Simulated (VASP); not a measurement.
Runs of VASP 6.6.1 on TlBr. The structure is that of space group Fm-3m (No. 225), or close to it. The cells are those of the table. 

```csv
level,cell,k mesh,smearing,grid for exact exchange (PRECFOCK),share of exact exchange,screening parameter,gap on the mesh (eV),pressure (GPa)
HSE06,"a = 4.794 Å, angles 60.0°, 2 atoms",4 × 4 × 4,gaussian 0.01 eV,Normal,0.25,0.2079 1/Å,3.04,(b)
r2SCAN,"a = 4.682, b = 4.682, c = 4.724 Å, angles 59.7, 59.7, 60.6°, 2 atoms",6 × 6 × 6,gaussian 0.01 eV,-,-,-,2.44,0.4
PBE,"a = 4.739, b = 4.739, c = 4.763 Å, angles 59.8, 59.8, 60.3°, 2 atoms",6 × 6 × 6,fermi-dirac 0.02 eV,-,-,-,2.22,0.4
HSE06,"a = 4.739, b = 4.739, c = 4.763 Å, angles 59.8, 59.8, 60.3°, 2 atoms",4 × 4 × 4,gaussian 0.01 eV,Normal,0.25,0.2079 1/Å,(a),0.3
```

Alike in all rows: task single point; potentials or basis VASP PAW PBE potentials, release 64 (Tl_d, Br); no spin polarisation; cutoff (eV) 520.

Problem. Fill in the values left out.

Solution. (a) 2.93; (b) -0.2.

Caveats: spin-orbit coupling is left out, which moves the levels of the heavy elements; the PAW data sets were made with another functional, which shifts forces and pressure a little (at least some runs).

A k mesh can miss the band edges, and the runs leave out spin-orbit coupling on Br, Tl.

Wall time of the runs with 2 atoms in the input: PBE single point, 25 s; r2SCAN single point, 88 s; HSE06 single point (2 runs), 7.9 to 12 min each. They ran on one MPI rank of AMD EPYC 9R45 (Zen 5). Launch command: `mpirun -np 1 vasp_std > vasp.out`. Each time covers all that its run computed. The hosts were shared with other jobs.
